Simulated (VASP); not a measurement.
# Ir (I4/mmm) in VASP: single point with r2SCAN

Aim: the single point of Ir with r2SCAN.

Everything below comes from runs of VASP 6.6.1. Logs are shortened: lines on timing, memory, paths and dates and some standing lists are left out, and cuts for length are marked.

## (1) The cell of the first run

It takes space group I4/mmm (No. 139, tetragonal). The conventional cell has a = 2.715 Å, b = 2.715 Å, c = 3.993 Å, α = 90.00°, β = 90.00°, γ = 90.00°. Within 3.6 Å of Ir (site symmetry 4/mmm) lie 12 Ir at 2.71 to 2.77 Å.

## (2) Single point, r2SCAN (strain +0.000 along x and y, +0.040 along z)

POSCAR

```
Ir
1.0
    0.0000000000      1.9197000000      1.9964880000
    1.9197000000      0.0000000000      1.9964880000
    1.9197000000      1.9197000000      0.0000000000
Ir
1
Direct
    0.0000000000      0.0000000000      0.0000000000
```

INCAR.step1

```
PREC = Accurate
ENCUT = 620
ISMEAR = 0
SIGMA = 0.15
LREAL = F
LASPH = T
NELM = 120
NBANDS = 14
GGA = PE
ALGO = Normal
EDIFF = 1E-5
LWAVE = T
LCHARG = F
GGA_COMPAT = F
```

INCAR.step2

```
PREC = Accurate
ENCUT = 620
EDIFF = 1E-6
ISMEAR = 0
SIGMA = 0.15
LREAL = F
LASPH = T
NELM = 120
ALGO = Normal
ISIF = 2
LWAVE = F
LCHARG = F
METAGGA = R2SCAN
LMIXTAU = T
NBANDS = 14
ISTART = 1
GGA_COMPAT = F
```

KPOINTS

```
Automatic mesh
0
Gamma
  22 22 22
```

Potentials or basis: VASP PAW PBE potentials, release 64 (Ir_sv_GW).

Launch:

```console
cat potpaw_PBE.64/Ir_sv_GW/POTCAR > POTCAR
cp INCAR.step1 INCAR
mpirun -np 1 vasp_std > vasp.out
cp INCAR.step2 INCAR
mpirun -np 1 vasp_std > vasp.out
```

OUTCAR:

```text
PREC = Accurate
   ENCUT = 620
   EDIFF = 1E-6
   ISMEAR = 0
   LREAL = F
   LASPH = T
   NELM = 120
   ISIF = 2
   METAGGA = R2SCAN
   ISTART = 1

 ion  position               nearest neighbor table
   1  0.000  0.000  0.000-

  LATTYP: Found a body centered tetragonal cell.
 ALAT       =     2.7148657757
 C/A-ratio  =     1.4707821049

  Lattice vectors:

 A1 = (  -1.9197000000,   0.0000000000,   1.9964880000)
 A2 = (   1.9197000000,   0.0000000000,   1.9964880000)
 A3 = (   0.0000000000,   1.9197000000,  -1.9964880000)

Analysis of symmetry for initial positions (statically):
=====================================================================
 Subroutine PRICEL returns:
 Original cell was already a primitive cell.

 Routine SETGRP: Setting up the symmetry group for a
 body centered tetragonal supercell.

 Subroutine GETGRP returns: Found 16 space group operations
 (whereof 16 operations were pure point group operations)
 out of a pool of 16 trial point group operations.

The static configuration has the point symmetry D_4h.

Analysis of symmetry for dynamics (positions and initial velocities):
=====================================================================
 Subroutine PRICEL returns:
 Original cell was already a primitive cell.

 Routine SETGRP: Setting up the symmetry group for a
 body centered tetragonal supercell.

 Subroutine GETGRP returns: Found 16 space group operations
 (whereof 16 operations were pure point group operations)
 out of a pool of 16 trial point group operations.

The dynamic configuration has the point symmetry D_4h.

 Subroutine INISYM returns: Found 16 space group operations
 (whereof 16 operations are pure point group operations),
 and found     1 'primitive' translations

----------------------------------------------------------------------------------------

                                     Primitive cell

  volume of cell :      14.7151

  direct lattice vectors                    reciprocal lattice vectors
     0.000000000  1.919700000  1.996488000    -0.260457363  0.260457363  0.250439772
     1.919700000  0.000000000  1.996488000     0.260457363 -0.260457363  0.250439772
     1.919700000  1.919700000  0.000000000     0.260457363  0.260457363 -0.250439772

  length of vectors
     2.769695367  2.769695367  2.714865776     0.445416833  0.445416833  0.445416833

  position of ions in fractional coordinates (direct lattice)
     0.000000000  0.000000000  0.000000000

  ion indices of the primitive-cell ions
   primitive index   ion index
                 1           1

----------------------------------------------------------------------------------------

 KPOINTS: Automatic mesh

Automatic generation of k-mesh.
 Grid dimensions read from file:
 generate k-points for:   22   22   22

 Generating k-lattice:

  Cartesian coordinates                     Fractional coordinates (reciprocal lattice)
    -0.011838971  0.011838971  0.011383626     0.045454545  0.000000000  0.000000000
     0.011838971 -0.011838971  0.011383626     0.000000000  0.045454545  0.000000000
     0.011838971  0.011838971 -0.011383626     0.000000000  0.000000000  0.045454545

  Length of vectors
     0.020246220  0.020246220  0.020246220

  Shift w.r.t. Gamma in fractional coordinates (k-lattice)
     0.000000000  0.000000000  0.000000000

 Subroutine IBZKPT returns following result:
 ===========================================

 Found    834 irreducible k-points:

 Following reciprocal coordinates:
            Coordinates               Weight
  0.000000  0.000000  0.000000      1.000000
  0.045455  0.000000  0.000000      8.000000
  0.090909  0.000000  0.000000      8.000000
  0.136364  0.000000  0.000000      8.000000
  0.181818  0.000000  0.000000      8.000000
  0.227273  0.000000  0.000000      8.000000
[... 16 lines left out ...]
  0.500000  0.045455  0.000000      8.000000
 -0.454545  0.045455  0.000000      8.000000
 [... further k-points ...]
   k-points           NKPTS =    834   k-points in BZ     NKDIM =    834   number of bands    NBANDS=     14
   number of dos      NEDOS =    301   number of ions     NIONS =      1
   total plane-waves  NPLWV =  13824
   dimension x,y,z NGX =    24 NGY =   24 NGZ =   24
   dimension x,y,z NGXF=    48 NGYF=   48 NGZF=   48
   ions per type =               1
   NGX,Y,Z   is equivalent  to a cutoff of  14.41, 14.41, 14.70 a.u.
   NGXF,Y,Z  is equivalent  to a cutoff of  28.81, 28.81, 29.39 a.u.
 SYSTEM =  unknown system
   PREC   = accura    normal or accurate (medium, high low for compatibility)
   ISTART =      1    job   : 0-new  1-cont  2-samecut
   ICHARG =      0    charge: 1-file 2-atom 10-const
   ISPIN  =      1    spin polarized calculation?
   LNONCOLLINEAR =      F non collinear calculations
   LSORBIT =      F    spin-orbit coupling
   LASPH  =      T    aspherical Exc in radial PAW
   ENCUT  =  620.0 eV  45.57 Ry    6.75 a.u.   5.62  5.62  5.51*2*pi/ulx,y,z
   NELM   =    120;   NELMIN=  2; NELMDL=  0     # of ELM steps
   EDIFF  = 0.1E-05   stopping-criterion for ELM
   LREAL  =      F    real-space projection
   EDIFFG = 0.1E-04   stopping-criterion for IOM
   NSW    =      0    number of steps for IOM
   IBRION =     -1    ionic relax: 0-MD 1-quasi-New 2-CG
   NFREE  =      0    steps in history (QN), initial steepest desc. (CG)
   ISIF   =      2    stress and relaxation
   ISYM   =      2    0-nonsym 1-usesym 2-fastsym
   POTIM  = 0.5000    time-step for ionic-motion
   TEBEG  =    0.0;   TEEND  =   0.0 temperature during run
   PSTRESS=    0.0 pullay stress
   NELECT =      17.0000    total number of electrons
   NUPDOWN=      -1.0000    fix difference up-down
   EMIN   =  10.00;   EMAX   =-10.00  energy-range for DOS
   EFERMI =   0.00;   METHOD = LEGACY
   ISMEAR =     0;   SIGMA  =   0.15  broadening in eV -4-tet -1-fermi 0-gaus
   EFERMI_NEDOS =   21; number of points for ismear=-14 and -15
   IALGO  =     38    algorithm
   IMIX   =      4    mixing-type and parameters
     AMIX     =   0.40;   BMIX     =  1.00
     AMIX_MAG =   1.60;   BMIX_MAG =  1.00
  volume/ion in A,a.u.               =      14.72        99.30
  Fermi-wavevector in a.u.,A,eV,Ry     =   1.717790  3.246152 40.148091  2.950801
  Thomas-Fermi vector in A             =   2.794724
   LORBIT       =      0    0 simple, 1 ext, 2 COOP (PROOUT), +10 PAW based schemes
   METAGGA = R2SCAN    functional components
   LHFCALC =     F    Hartree Fock is set to
   AEXX    =    0.0000 exact exchange contribution
   IVDW    =     0    specifies the selected vdW correction
   LEPSILON=     F    determine dielectric tensor
   LRPA    =     F    only Hartree local field effects (RPA)
 non-spin polarized calculation
 Gauss-broadening in eV      SIGMA  =   0.15
  energy-cutoff  :      620.00
  volume of cell :       14.72
 maximum number of plane-waves:       540
   NGX = 11   NGY = 11   NGZ = 11

 number of electron      17.0000000 magnetization

 Free energy of the ion-electron system (eV)
  ---------------------------------------------------
  ext. energy  EPLUGINS =         0.00000000
  ---------------------------------------------------
  free energy    TOTEN  =       -52.87314461 eV

  energy without entropy =      -52.86089122  energy(sigma->0) =      -52.86701792

 E-fermi :  11.8765     XC(G=0): -15.6061

 val. band max:       11.8763793628   @ k =   0.3182   0.0909   0.1818
 cond. band min:      11.8804002766   @ k =  -0.4091   0.0455   0.4545
 fundamental gap:      0.0040209138
 Fermi energy:        11.8764504860

 k-point     1 :       0.0000    0.0000    0.0000
  band No.  band energies     occupation
      1     -83.0262      2.00000
      2     -38.8850      2.00000
      3     -38.8488      2.00000
      4     -38.8488      2.00000
      5       0.8336      2.00000
      6       7.8090      2.00000
      7       8.3324      2.00000
      8       8.3324      2.00000
      9      10.3387      2.00000
     10      11.0135      2.00000
     11      26.3192      0.00000
     12      31.0951      0.00000
     13      32.2660      0.00000
     14      32.2660      0.00000

 k-point     2 :       0.0455    0.0000    0.0000
  band No.  band energies     occupation
      1     -83.0250      2.00000
      2     -38.8922      2.00000
      3     -38.8595      2.00000
      4     -38.8504      2.00000
      5       0.9267      2.00000
      6       7.8222      2.00000
      7       8.3085      2.00000
      8       8.3720      2.00000
      9      10.3197      2.00000
     10      10.9818      2.00000
     11      26.4779      0.00000
     12      31.0309      0.00000
     13      32.0334      0.00000
     14      32.4209      0.00000

 k-point     3 :       0.0909    0.0000    0.0000
  band No.  band energies     occupation
      1     -83.0212      2.00000
      2     -38.9260      2.00000
      3     -38.8782      2.00000
      4     -38.8553      2.00000
      5       1.1998      2.00000
      6       7.8196      2.00000
      7       8.2811      2.00000
      8       8.4824      2.00000
      9      10.2785      2.00000
     10      10.8998      2.00000
     11      26.9279      0.00000
     12      30.3541      0.00000
     13      32.1305      0.00000
     14      32.8765      0.00000
[... 324 lines left out ...]
 k-point    23 :       0.5000    0.0455    0.0000
  band No.  band energies     occupation
      1     -82.9634      2.00000
      2     -39.5897      2.00000
      3     -39.0070      2.00000
      4     -38.9343      2.00000
      5       4.0072      2.00000
      6       7.6850      2.00000
      7       8.3393      2.00000
      8      10.8741      2.00000
      9      12.6575      0.00000
     10      13.3153      0.00000
     11      19.2382      0.00000
     12      26.1481      0.00000
     13      31.2968      0.00000
     14      31.9277      0.00000

 k-point    24 :      -0.4545    0.0455    0.0000
  band No.  band energies     occupation
      1     -82.9637      2.00000
      2     -39.5867      2.00000
      3     -39.0088      2.00000
      4     -38.9311      2.00000
      5       4.0097      2.00000
      6       7.7101      2.00000
      7       8.3351      2.00000
      8      10.7689      2.00000
      9      12.5361      0.00000
     10      13.3798      0.00000
     11      19.3788      0.00000
     12      26.1843      0.00000
     13      31.1482      0.00000
     14      32.2050      0.00000

 [... further k-points ...]
[... 5 lines left out ...]
  --------------------------------------------------------------------------------------
  -------------------------------------------------------------------------------------
  Total       -0.7440065     -0.7440065     -1.9938846      0.0000000      0.0000000      0.0000000
  in kB      -81.0072450    -81.0072450   -217.0936793      0.0000000      0.0000000      0.0000000
  external PRESSURE =    -126.3693897 kB  Pullay stress =       0.0000000 kB

 VOLUME and BASIS-vectors are now :
 -----------------------------------------------------------------------------
  energy-cutoff  :      620.00
  volume of cell :       14.72
      direct lattice vectors                 reciprocal lattice vectors
     0.000000000  1.919700000  1.996488000    -0.260457363  0.260457363  0.250439772
     1.919700000  0.000000000  1.996488000     0.260457363 -0.260457363  0.250439772
     1.919700000  1.919700000  0.000000000     0.260457363  0.260457363 -0.250439772

 POSITION                                       TOTAL-FORCE (eV/Angst)
 -----------------------------------------------------------------------------------
      0.00000      0.00000      0.00000         0.000000      0.000000     -0.000000
 -----------------------------------------------------------------------------------
    total drift:                               -0.000000      0.000000     -0.000000

  FREE ENERGIE OF THE ION-ELECTRON SYSTEM (eV)
  ---------------------------------------------------
  free  energy   TOTEN  =       -52.8731446061 eV

  energy  without entropy=      -52.8608912247  energy(sigma->0) =      -52.86701792
```

Wall time 3.7 min (1 thread of Intel Xeon 6975P-C (Granite Rapids), shared host); peak memory 0.35 GiB.

What came out:

- Free energy: -52.8731 eV
- Pressure: -12.6 GPa
- Band gap on the k mesh: zero (an odd number of electrons rules out a gap without spin polarisation)

Stress tensor (GPa, compression positive):
```
 -8.10   0.00   0.00
  0.00  -8.10   0.00
  0.00   0.00 -21.71
```

Caveat: the cell differs from its parent crystal (strain +0.000 along x and y, +0.040 along z); the stress differs along the axes, from -22 to -8 GPa; the PAW data sets were made with another functional, which shifts forces and pressure a little; spin-orbit coupling is left out, which moves the levels of the heavy elements.
